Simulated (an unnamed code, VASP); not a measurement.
One calculation of Al5GaAs6, two programs

```xyz
12
Lattice="4.0623 -0.0365 0.0586 -0.0365 4.0491 0.0362 0.2482 0.1533 17.2208" Properties=species:S:1:pos:R:3 pbc="T T T"
Al    0.3019    0.2490   11.4263
Al    2.0066    2.0212   14.5726
Al   -0.1068    0.0378   -0.0571
Al    2.0839    2.0334    2.8990
Al    0.1140    0.2176    5.8437
Ga    2.1042    1.7937    8.6275
As    2.2515    0.2176   15.8521
As    0.0525    2.1093    1.1788
As    2.2103   -0.0135    4.6353
As    0.0770    2.2094    7.0719
As    2.2501   -0.1073   10.1653
As    0.0973    2.1127   12.7829
```

Alike in both runs: task relaxation of cell and atoms; functional PBE; k mesh 4 × 4 × 1; occupations gaussian, width 0.1 eV; no spin polarisation.

|  | VASP | unnamed code |
| --- | --- | --- |
| version | VASP 6.6.1 | unnamed code |
| potentials or method | VASP PAW PBE potentials, release 64 (Al, Ga_d, As) | scalar-relativistic, plane waves, PAW |
| plane-wave cutoff (eV) | 600 | 420 |
| valence electrons in the cell | 58 | 118 |

```tsv
	VASP	unnamed code	unnamed code less VASP
gap on the k mesh at the Fermi level, each at its own relaxed structure (eV)	1.33	1.34	+0.018
relaxed volume (Å³/atom)	23.61	23.55	-0.062
relaxed length of the cell vector where the two differ most in proportion (Å)	4.080	4.075	-0.0044
```

VASP's potentials hold 58 valence electrons a cell and the unnamed code's 118, so a difference there can come from the potentials and not from the codes.

Time and hardware:

|  | VASP | unnamed code |
| --- | --- | --- |
| wall time | not given | 43 s |
| run on | 1 core | 4 threads |
| processor | virtual AMD Turin | Intel Xeon Platinum 8259CL (Skylake/Cascade Lake) |
| launch command | `mpirun -np 1 vasp_std > vasp.out` | `dft run input.yaml --threads 4 --pin off --max-ram 8192MiB --backend cpu --events-out ev --progress --plain --runs-dir out` |

Each run was timed once on a shared host, so it is rough. The unnamed code's time covers its whole relaxation, of 7 steps. The unnamed code was a development build.
